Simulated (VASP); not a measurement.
A run of VASP 6.6.1 is set up as follows.

File POSCAR:

```
Ni
1.0
   -1.4108540358      1.4108540358      1.4108540358
    1.4108540358     -1.4108540358      1.4108540358
    1.4108540358      1.4108540358     -1.4108540358
Ni
1
Direct
    0.0000000000      0.0000000000      0.0000000000
```

File INCAR.step1:

```
PREC = Accurate
ENCUT = 520
EDIFF = 1E-5
ISMEAR = -1
SIGMA = 0.05
LREAL = False
LASPH = True
NELM = 150
ALGO = Normal
ISIF = 2
LWAVE = True
LCHARG = False
ISPIN = 2
MAGMOM = 1
LORBIT = 11
LMAXMIX = 4
NBANDS = 15
GGA = PE
KPAR = 2
```

File INCAR.step2:

```
PREC = Accurate
ENCUT = 520
EDIFF = 1E-6
ISMEAR = -1
SIGMA = 0.05
LREAL = False
LASPH = True
NELM = 150
ALGO = Normal
ISIF = 2
LWAVE = False
LCHARG = False
ISPIN = 2
MAGMOM = 1
LORBIT = 11
LMAXMIX = 4
GGA = PE
LHFCALC = True
AEXX = 0.25
PRECFOCK = Normal
NBANDS = 15
ISTART = 1
KPAR = 2
```

Contents of KPOINTS:

```
Automatic mesh
0
Gamma
  8 8 8
```

Potentials or basis: VASP PAW PBE potentials, release 64 (Ni).

Launch:

```sh
$ cat potpaw_PBE.64/Ni/POTCAR > POTCAR
$ cp INCAR.step1 INCAR
$ mpirun -np 2 vasp_std > vasp.out
$ cp INCAR.step2 INCAR
$ mpirun -np 2 vasp_std > vasp.out
```

(1) Estimate the pressure.

(2) Estimate the site moments.

Answers

(1) -7.2 GPa.

(2) Ni +0.68 μB.

Caveat: the k points lie up to 0.39 Å⁻¹ apart; the PAW data sets were made with another functional, which shifts forces and pressure a little.

The PBE0 single point behind this took 21 min of wall time on 2 MPI ranks of Intel Xeon Platinum 8488C (Sapphire Rapids). The host was shared, so the time is rough.
